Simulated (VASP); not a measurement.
Crystal: ReAu2.

```
Au Re
1.0
     3.21705    0.00000    0.00000
    -1.60852    2.78605    0.00000
     0.00000    0.00000    5.24368
Au Re
2 1
Direct
  0.33333 0.66667 0.26100
  0.66667 0.33333 0.79600
  0.00000 0.00000 0.02800
```

Base run:

* Program: VASP 6.6.1
* Functional: r2SCAN
* Potentials or basis: VASP PAW PBE potentials, release 64 (Au, Re)
* Cutoff: 520 eV
* k mesh: 8 × 8 × 5
* Occupations: fermi-dirac, width 0.1 eV
* Spin: no spin polarisation

Its results: band gap on the k mesh zero (an odd number of electrons rules out a gap without spin polarisation); pressure 138.7 GPa; largest force 14.750 eV/Å.

The run is repeated on the same cell with these changes: functional from r2SCAN to revPBE; k mesh from 8 × 8 × 5 to 6 × 6 × 4. What comes out?

Band gap on the k mesh zero (an odd number of electrons rules out a gap without spin polarisation); pressure 144.3 GPa; largest force 15.118 eV/Å.

Several settings changed at once.

Caveats: some runs use coarse meshes; the PAW data sets were made with another functional, which shifts forces and pressure a little; spin-orbit coupling is left out, which moves the levels of the heavy elements; the stress differs along the axes, from 121 to 148 GPa (at least some runs).

Wall times with 3 atoms in the input: revPBE single point, 31 s; r2SCAN single point, 3.5 min. They ran on one MPI rank of AMD EPYC 9R45 (Zen 5). Launch command: `mpirun -np 1 vasp_std > vasp.out`. The times give a sense of scale, and aren't a controlled comparison. The hosts were shared with other jobs.
